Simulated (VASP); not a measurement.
# Mo17PS36 (a cell with a defect) in VASP: further runs

Runs on Mo17PS36 (a cell with a defect). Level: PBE. Tasks: electric field gradients.

Program: VASP 6.6.1. These are calculated values, not measurements. Logs are shortened: lines on timing, memory, paths and dates and some standing lists are left out, and cuts for length are marked.

### Step 1. The cell of the first run

The cell holds a defect, 54 atoms: a = 9.507 Å, b = 9.507 Å, c = 12.324 Å, α = 90.00°, β = 90.00°, γ = 120.00°.

### Step 2. Electric field gradients, PBE

INCAR reads:

```
SYSTEM = Mo17PS36
  PREC = Accurate
  ENCUT = 520
  EDIFF = 1E-8
  ISMEAR = -1
  SIGMA = 0.01
  LREAL = Auto
  LASPH = .True.
  NELM = 60
  ALGO = Normal
  ISIF = 2
  LWAVE = .False.
  LCHARG = .False.
  GGA = PE
  LEFG = .True.
  NELECT = 458.0
  NBANDS = 262
  LUSENCCL = .False.
```

KPOINTS reads:

```
regular mesh
0
Gamma
  3 3 2
  0 0 0
```

POSCAR reads:

```
Mo17PS36
1.0
    9.5070000000      0.0000000000      0.0000000000
   -4.7535000000      8.2333035138      0.0000000000
    0.0000000000      0.0000000000     12.3240000000
P Mo S
1 17 36
Direct
    0.1111111111      0.2222222222      0.2500000000
    0.1111111111      0.5555555556      0.2500000000
    0.1111111111      0.8888888889      0.2500000000
    0.4444444444      0.2222222222      0.2500000000
    0.4444444444      0.5555555556      0.2500000000
    0.4444444444      0.8888888889      0.2500000000
    0.7777777778      0.2222222222      0.2500000000
    0.7777777778      0.5555555556      0.2500000000
    0.7777777778      0.8888888889      0.2500000000
    0.2222222222      0.1111111111      0.7500000000
    0.2222222222      0.4444444444      0.7500000000
    0.2222222222      0.7777777778      0.7500000000
    0.5555555556      0.1111111111      0.7500000000
    0.5555555556      0.4444444444      0.7500000000
    0.5555555556      0.7777777778      0.7500000000
    0.8888888889      0.1111111111      0.7500000000
    0.8888888889      0.4444444444      0.7500000000
    0.8888888889      0.7777777778      0.7500000000
    0.1111111111      0.2222222222      0.6230000000
    0.1111111111      0.5555555556      0.6230000000
    0.1111111111      0.8888888889      0.6230000000
    0.4444444444      0.2222222222      0.6230000000
    0.4444444444      0.5555555556      0.6230000000
    0.4444444444      0.8888888889      0.6230000000
    0.7777777778      0.2222222222      0.6230000000
    0.7777777778      0.5555555556      0.6230000000
    0.7777777778      0.8888888889      0.6230000000
    0.2222222222      0.1111111111      0.1230000000
    0.2222222222      0.4444444444      0.1230000000
    0.2222222222      0.7777777778      0.1230000000
    0.5555555556      0.1111111111      0.1230000000
    0.5555555556      0.4444444444      0.1230000000
    0.5555555556      0.7777777778      0.1230000000
    0.8888888889      0.1111111111      0.1230000000
    0.8888888889      0.4444444444      0.1230000000
    0.8888888889      0.7777777778      0.1230000000
    0.1111111111      0.2222222222      0.8770000000
    0.1111111111      0.5555555556      0.8770000000
    0.1111111111      0.8888888889      0.8770000000
    0.4444444444      0.2222222222      0.8770000000
    0.4444444444      0.5555555556      0.8770000000
    0.4444444444      0.8888888889      0.8770000000
    0.7777777778      0.2222222222      0.8770000000
    0.7777777778      0.5555555556      0.8770000000
    0.7777777778      0.8888888889      0.8770000000
    0.2222222222      0.1111111111      0.3770000000
    0.2222222222      0.4444444444      0.3770000000
    0.2222222222      0.7777777778      0.3770000000
    0.5555555556      0.1111111111      0.3770000000
    0.5555555556      0.4444444444      0.3770000000
    0.5555555556      0.7777777778      0.3770000000
    0.8888888889      0.1111111111      0.3770000000
    0.8888888889      0.4444444444      0.3770000000
    0.8888888889      0.7777777778      0.3770000000
```

Potentials or basis: VASP PAW PBE potentials, release 64 (P, Mo_sv, S).

Launch:

```console
> cat potpaw_PBE.64/P/POTCAR potpaw_PBE.64/Mo_sv/POTCAR potpaw_PBE.64/S/POTCAR > POTCAR
> mpirun -np 1 vasp_std > vasp.out
```

OUTCAR:

```text
SYSTEM = Mo17PS36
   PREC = Accurate
   ENCUT = 520
   EDIFF = 1E-8
   ISMEAR = -1
   LREAL = Auto
   LASPH = .True.
   NELM = 60
   ISIF = 2
   GGA = PE
   NELECT = 458.0

 ion  position               nearest neighbor table
   1  0.111  0.222  0.250-  28 2.41  34 2.41  46 2.41  52 2.41  47 2.41  29 2.41   4 3.17   7 3.17
                             3 3.17   9 3.17   5 3.17   2 3.17
   2  0.111  0.556  0.250-  35 2.41  53 2.41  48 2.41  30 2.41  29 2.41  47 2.41   5 3.17   8 3.17
                             6 3.17   3 3.17   7 3.17   1 3.17
   3  0.111  0.889  0.250-  30 2.41  36 2.41  48 2.41  54 2.41  28 2.41  46 2.41   6 3.17   9 3.17
                             2 3.17   4 3.17   8 3.17   1 3.17
   4  0.444  0.222  0.250-  28 2.41  46 2.41  32 2.41  50 2.41  49 2.41  31 2.41   1 3.17   3 3.17
                             6 3.17   7 3.17   5 3.17   8 3.17
   5  0.444  0.556  0.250-  29 2.41  47 2.41  33 2.41  51 2.41  50 2.41  32 2.41   2 3.17   6 3.17
                             1 3.17   9 3.17   8 3.17   4 3.17
   6  0.444  0.889  0.250-  30 2.41  48 2.41  31 2.41  49 2.41  33 2.41  51 2.41   3 3.17   2 3.17
                             5 3.17   4 3.17   7 3.17   9 3.17
   7  0.778  0.222  0.250-  31 2.41  49 2.41  34 2.41  52 2.41  35 2.41  53 2.41   1 3.17   9 3.17
                             6 3.17   2 3.17   4 3.17   8 3.17
   8  0.778  0.556  0.250-  32 2.41  50 2.41  36 2.41  54 2.41  53 2.41  35 2.41   2 3.17   9 3.17
                             3 3.17   5 3.17   7 3.17   4 3.17
   9  0.778  0.889  0.250-  33 2.41  51 2.41  36 2.41  54 2.41  52 2.41  34 2.41   3 3.17   8 3.17
[... 53 lines left out ...]
  53  0.889  0.444  0.377-   2 2.41   7 2.41   8 2.41
  54  0.889  0.778  0.377-   3 2.41   9 2.41   8 2.41

  LATTYP: Found a hexagonal cell.
 ALAT       =     9.5070000000
 C/A-ratio  =     1.2963079836

  Lattice vectors:

 A1 = (   9.5070000000,   0.0000000000,   0.0000000000)
 A2 = (  -4.7535000000,   8.2333035138,   0.0000000000)
 A3 = (   0.0000000000,   0.0000000000,  12.3240000000)

Analysis of symmetry for initial positions (statically):
=====================================================================
 Subroutine PRICEL returns:
 Original cell was already a primitive cell.

 Routine SETGRP: Setting up the symmetry group for a
 hexagonal supercell.

 Subroutine GETGRP returns: Found 12 space group operations
 (whereof  2 operations were pure point group operations)
 out of a pool of 24 trial point group operations.

The static configuration has the point symmetry C_1h.
 The point group associated with its full space group is D_3h.

Analysis of symmetry for dynamics (positions and initial velocities):
=====================================================================
 Subroutine PRICEL returns:
 Original cell was already a primitive cell.

 Routine SETGRP: Setting up the symmetry group for a
 hexagonal supercell.

 Subroutine GETGRP returns: Found 12 space group operations
 (whereof  2 operations were pure point group operations)
 out of a pool of 24 trial point group operations.

The dynamic configuration has the point symmetry C_1h.
 The point group associated with its full space group is D_3h.

 Subroutine INISYM returns: Found 12 space group operations
 (whereof  2 operations are pure point group operations),
 and found     1 'primitive' translations

----------------------------------------------------------------------------------------

                                     Primitive cell

  volume of cell :     964.6490

  direct lattice vectors                    reciprocal lattice vectors
     9.507000000  0.000000000  0.000000000     0.105185653  0.060728965 -0.000000000
    -4.753500000  8.233303514  0.000000000     0.000000000  0.121457930  0.000000000
     0.000000000  0.000000000 12.324000000     0.000000000 -0.000000000  0.081142486

  length of vectors
     9.507000000  9.507000000 12.324000000     0.121457930  0.121457930  0.081142486

[... 177 lines left out ...]
   NUPDOWN=      -1.0000    fix difference up-down
   EMIN   =  10.00;   EMAX   =-10.00  energy-range for DOS
   EFERMI =   0.00;   METHOD = LEGACY
   ISMEAR =    -1;   SIGMA  =   0.01  broadening in eV -4-tet -1-fermi 0-gaus
   EFERMI_NEDOS =   21; number of points for ismear=-14 and -15
   IALGO  =     38    algorithm
   IMIX   =      4    mixing-type and parameters
     AMIX     =   0.40;   BMIX     =  1.00
     AMIX_MAG =   1.60;   BMIX_MAG =  1.00
  volume/ion in A,a.u.               =      17.86       120.55
  Fermi-wavevector in a.u.,A,eV,Ry     =   1.277145  2.413454 22.192455  1.631099
  Thomas-Fermi vector in A             =   2.409761
   LORBIT       =      0    0 simple, 1 ext, 2 COOP (PROOUT), +10 PAW based schemes
   GGA     = PE    functional components
   LHFCALC =     F    Hartree Fock is set to
   AEXX    =    0.0000 exact exchange contribution
   IVDW    =     0    specifies the selected vdW correction
   LEPSILON=     F    determine dielectric tensor
   LRPA    =     F    only Hartree local field effects (RPA)
 non-spin polarized calculation
  energy-cutoff  :      520.00
  volume of cell :      964.65
 maximum number of plane-waves:     26110
 NGX is ok and might be reduce to    72

 number of electron     457.9999975 magnetization

 Free energy of the ion-electron system (eV)
  ---------------------------------------------------
  ext. energy  EPLUGINS =         0.00000000
  ---------------------------------------------------
  free energy    TOTEN  =      -388.46782969 eV

  energy without entropy =     -388.46386259  energy(sigma->0) =     -388.46584614

 E-fermi :   6.9848     XC(G=0): -10.7688

 val. band max:        6.9777247136   @ k =   0.3333   0.3333   0.5000
 cond. band min:       7.0280176428   @ k =   0.3333   0.0000   0.5000
 fundamental gap:      0.0502929293
 Fermi energy:         6.9847766202

 k-point     1 :       0.0000    0.0000    0.0000
  band No.  band energies     occupation
      1     -54.2074      2.00000
      2     -54.1826      2.00000
      3     -54.1700      2.00000
      4     -54.1700      2.00000
      5     -54.1699      2.00000
      6     -54.1699      2.00000
[... 1453 lines left out ...]
    240       8.9583      0.00000
    241       8.9608      0.00000
 [bands above 241 left out]

------------------------ aborting loop because EDIFF is reached ----------------------------------------

  FORCE on cell =-STRESS in cart. coord.  units (eV):
  Direction    XX          YY          ZZ          XY          YZ          ZX
  --------------------------------------------------------------------------------------
  -------------------------------------------------------------------------------------
  Total        5.2465206      5.2465206    -10.6666700      0.0000000      0.0000000      0.0000000
  in kB        8.7139016      8.7139016    -17.7161821      0.0000000      0.0000000      0.0000000
  external PRESSURE =      -0.0961263 kB  Pullay stress =       0.0000000 kB

 VOLUME and BASIS-vectors are now :
 -----------------------------------------------------------------------------
  energy-cutoff  :      520.00
  volume of cell :      964.65
      direct lattice vectors                 reciprocal lattice vectors
     9.507000000  0.000000000  0.000000000     0.105185653  0.060728965 -0.000000000
    -4.753500000  8.233303514  0.000000000     0.000000000  0.121457930  0.000000000
     0.000000000  0.000000000 12.324000000     0.000000000 -0.000000000  0.081142486

 POSITION                                       TOTAL-FORCE (eV/Angst)
 -----------------------------------------------------------------------------------
      0.00000      1.82962      3.08100         0.000000      0.000000      0.000000
     -1.58450      4.57406      3.08100        -0.155075      0.836787      0.000000
     -3.16900      7.31849      3.08100         0.647141     -0.552693      0.000000
      3.16900      1.82962      3.08100         0.802216     -0.284095      0.000000
      1.58450      4.57406      3.08100         0.155075      0.836787      0.000000
     -0.00000      7.31849      3.08100         0.000000      0.000000      0.000000
[... 46 lines left out ...]
      6.33800      3.65925      4.64615         0.091653     -0.052916     -0.124320
      4.75350      6.40368      4.64615         0.000000      0.105832     -0.124320
 -----------------------------------------------------------------------------------
    total drift:                               -0.000000     -0.000009      0.000000

  FREE ENERGIE OF THE ION-ELECTRON SYSTEM (eV)
  ---------------------------------------------------
  free  energy   TOTEN  =      -388.4678296905 eV

  energy  without entropy=     -388.4638625916  energy(sigma->0) =     -388.46584614

 Electric field gradients (V/A^2)
---------------------------------------------------------------------
 ion       V_xx      V_yy      V_zz      V_xy      V_xz      V_yz
---------------------------------------------------------------------
   1       6.128     6.129   -12.257     0.001    -0.000     0.000
   2      35.302    55.682   -90.983     4.944    -0.000     0.000
   3      54.870    36.113   -90.983    -6.353    -0.000    -0.000
   4      46.305    44.679   -90.983   -11.299     0.000     0.000
   5      35.302    55.681   -90.983    -4.946     0.000     0.000
   6      43.087    43.086   -86.174    -0.001     0.000     0.000
[... 46 lines left out ...]
  53      27.220    27.541   -54.761     0.278     1.179    -0.680
  54      27.701    27.060   -54.761     0.000    -0.000     1.361
---------------------------------------------------------------------

 Electric field gradients after diagonalization (V/A^2)
 (convention: |V_zz| > |V_xx| > |V_yy|)
----------------------------------------------------------------------
 ion       V_xx      V_yy      V_zz     asymmetry (V_yy - V_xx)/ V_zz
----------------------------------------------------------------------
   1       6.130     6.128   -12.257       0.000
   2      56.818    34.166   -90.983       0.249
   3      56.820    34.164   -90.983       0.249
   4      56.820    34.164   -90.983       0.249
   5      56.819    34.165   -90.983       0.249
   6      43.088    43.086   -86.174       0.000
[... 46 lines left out ...]
  53      27.702    27.082   -54.784       0.011
  54      27.701    27.083   -54.784       0.011
----------------------------------------------------------------------

           NMR quadrupolar parameters

 Cq : quadrupolar parameter    Cq=e*Q*V_zz/h
 eta: asymmetry parameters     (V_yy - V_xx)/ V_zz
 Q  : nuclear electric quadrupole moment in mb (millibarn)
----------------------------------------------------------------------
 ion       Cq(MHz)       eta       Q (mb)
----------------------------------------------------------------------
   1      -0.030       0.000       1.000
   2      -0.220       0.249       1.000
   3      -0.220       0.249       1.000
   4      -0.220       0.249       1.000
   5      -0.220       0.249       1.000
   6      -0.208       0.000       1.000
[... 46 lines left out ...]
  53      -0.132       0.011       1.000
  54      -0.132       0.011       1.000
----------------------------------------------------------------------
```

It took 3 min on 1 × NVIDIA H100 80GB with 1 thread of Intel Xeon 8481C, shared host; peak memory 2.2 GiB.

What came out:

```
Free energy                             : -388.4678 eV
Largest force                           : 0.851 eV/Å
Largest electric field gradient by atom : P -12.3; Mo -91.0, -86.2, -88.2, -76.7, -75.6, -74.5 (each value once); S -51.1, -48.5, -48.4, -48.2, -47.3, -46.5, -54.8 (each value once) V/Å²
```

Forces in eV/Å, atoms in the order of the input:
```
P    0.000  0.000  0.000
Mo  -0.155  0.837  0.000
Mo   0.647 -0.553  0.000
Mo   0.802 -0.284  0.000
Mo   0.155  0.837  0.000
Mo   0.000  0.000  0.000
Mo  -0.802 -0.284  0.000
Mo   0.000  0.000  0.000
Mo  -0.647 -0.553  0.000
Mo  -0.004  0.003  0.000
Mo   0.000 -0.005  0.000
Mo   0.007  0.004  0.000
Mo   0.000 -0.008  0.000
Mo  -0.009 -0.005  0.000
Mo  -0.007  0.004  0.000
Mo   0.004  0.003  0.000
Mo   0.009 -0.005  0.000
Mo   0.000  0.010  0.000
S    0.000  0.000  0.145
S    0.012 -0.004  0.099
S    0.003  0.013  0.099
S   -0.010 -0.008  0.099
S   -0.012 -0.004  0.099
S    0.000  0.000  0.116
S    0.010 -0.008  0.099
S    0.000  0.000  0.121
S   -0.003  0.013  0.099
S   -0.074  0.043  0.757
S    0.000 -0.086  0.757
S    0.028  0.016  0.093
S    0.000 -0.032  0.093
S   -0.092 -0.053  0.124
S   -0.028  0.016  0.093
S    0.074  0.043  0.757
S    0.092 -0.053  0.124
S    0.000  0.106  0.124
S    0.000  0.000 -0.145
S    0.012 -0.004 -0.099
S    0.003  0.013 -0.099
S   -0.010 -0.008 -0.099
S   -0.012 -0.004 -0.099
S    0.000  0.000 -0.116
S    0.010 -0.008 -0.099
S    0.000  0.000 -0.121
S   -0.003  0.013 -0.099
S   -0.074  0.043 -0.757
S    0.000 -0.086 -0.757
S    0.028  0.016 -0.093
S    0.000 -0.032 -0.093
S   -0.092 -0.053 -0.124
S   -0.028  0.016 -0.093
S    0.074  0.043 -0.757
S    0.092 -0.053 -0.124
S    0.000  0.106 -0.124
```

Electric field gradients, principal values (V/Å²):
| atom | least | middle | greatest (by size) |
| --- | --- | --- | --- |
| 1 P | 6.128 | 6.130 | -12.257 |
| 2 Mo | 34.166 | 56.818 | -90.983 |
| 3 Mo | 34.164 | 56.820 | -90.983 |
| 4 Mo | 34.164 | 56.820 | -90.983 |
| 5 Mo | 34.165 | 56.819 | -90.983 |
| 6 Mo | 43.086 | 43.088 | -86.174 |
| 7 Mo | 34.166 | 56.818 | -90.983 |
| 8 Mo | 44.117 | 44.119 | -88.236 |
| 9 Mo | 34.165 | 56.819 | -90.983 |
| 10 Mo | 38.144 | 38.530 | -76.674 |
| 11 Mo | 38.146 | 38.528 | -76.674 |
| 12 Mo | 37.565 | 38.078 | -75.643 |
| 13 Mo | 37.565 | 38.078 | -75.643 |
| 14 Mo | 37.099 | 37.441 | -74.540 |
| 15 Mo | 37.564 | 38.079 | -75.643 |
| 16 Mo | 38.146 | 38.528 | -76.674 |
| 17 Mo | 37.098 | 37.442 | -74.540 |
| 18 Mo | 37.099 | 37.441 | -74.540 |
| 19 S | 25.563 | 25.564 | -51.128 |
| 20 S | 24.055 | 24.406 | -48.461 |
| 21 S | 24.055 | 24.406 | -48.461 |
| 22 S | 24.055 | 24.406 | -48.461 |
| 23 S | 24.056 | 24.405 | -48.461 |
| 24 S | 24.191 | 24.192 | -48.383 |
| 25 S | 24.055 | 24.406 | -48.461 |
| 26 S | 24.115 | 24.116 | -48.231 |
| 27 S | 24.056 | 24.405 | -48.461 |
| 28 S | 1.504 | 45.772 | -47.276 |
| 29 S | 1.503 | 45.773 | -47.276 |
| 30 S | 19.790 | 26.702 | -46.492 |
| 31 S | 19.790 | 26.702 | -46.492 |
| 32 S | 27.083 | 27.701 | -54.784 |
| 33 S | 19.789 | 26.703 | -46.492 |
| 34 S | 1.503 | 45.773 | -47.276 |
| 35 S | 27.082 | 27.702 | -54.784 |
| 36 S | 27.083 | 27.701 | -54.784 |
| 37 S | 25.563 | 25.564 | -51.128 |
| 38 S | 24.055 | 24.406 | -48.461 |
| 39 S | 24.055 | 24.406 | -48.461 |
| 40 S | 24.055 | 24.406 | -48.461 |
| 41 S | 24.056 | 24.405 | -48.461 |
| 42 S | 24.191 | 24.192 | -48.383 |
| 43 S | 24.055 | 24.406 | -48.461 |
| 44 S | 24.115 | 24.116 | -48.231 |
| 45 S | 24.056 | 24.405 | -48.461 |
| 46 S | 1.504 | 45.772 | -47.276 |
| 47 S | 1.503 | 45.773 | -47.276 |
| 48 S | 19.790 | 26.702 | -46.492 |
| 49 S | 19.790 | 26.702 | -46.492 |
| 50 S | 27.083 | 27.701 | -54.784 |
| 51 S | 19.789 | 26.703 | -46.492 |
| 52 S | 1.503 | 45.773 | -47.276 |
| 53 S | 27.082 | 27.702 | -54.784 |
| 54 S | 27.083 | 27.701 | -54.784 |

Caveat: the cell carries a net charge on a neutralising background, which shifts energy and pressure; the cell is charged against a uniform background, so pressure and absolute levels hang on convention; without QUAD_EFG the Cq values of the log hold for a quadrupole moment of 1 mb, not for the nuclei.

(Continued in part 2 of 3.)
